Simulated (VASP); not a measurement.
## Cr: single point with PBE

The system is Cr.

```xyz
1
Lattice="-1.4243 1.4243 1.4243 1.4243 -1.4243 1.4243 1.4243 1.4243 -1.4243" Properties=species:S:1:pos:R:3 pbc="T T T"
Cr    0.0000    0.0000    0.0000
```

- Program: VASP 6.6.1
- Task: single point
- Functional: PBE
- Potentials or basis: VASP PAW PBE potentials, release 64 (Cr_pv)
- Cutoff: 500 eV
- k mesh: 8 × 8 × 8
- Occupations: fermi-dirac, width 0.1 eV
- Spin: no spin polarisation
- Dipole correction: no
- Further INCAR settings: ALGO = Normal; EDIFF = 1e-06; NBANDS = 12

- Pressure: -0.2 GPa
- Band gap on the k mesh: zero (band 6 reaches 13.38 eV, above the bottom of band 7 at 10.04 eV)

Levels at points of the mesh, in eV from the Fermi level:
```
           k point  band 2  band 3  band 4  band 5  band 6  band 7  band 8  band 9  band 10  band 11
(0.00, 0.00, 0.00)  -42.61  -42.61   -7.71   -0.79   -0.79   -0.79    1.26    1.26     7.21    22.44
(0.50, 0.00, 0.00)  -42.90  -42.62   -4.30   -2.33    1.25    1.26    1.60    2.95     7.20    10.04
(0.50, 0.50, 0.50)  -43.24  -43.24   -4.18   -4.18    2.56    2.56    2.56    7.21    10.74    10.74
```

It took 9.5 s on 1 thread of AMD EPYC 7R13 (shared host), peak memory 0.09 GiB.

Caveat: the k points lie up to 0.39 Å⁻¹ apart; the run has no spin polarisation. Spin polarisation is off, so any magnetic state and its effect on volume and gap are missing.
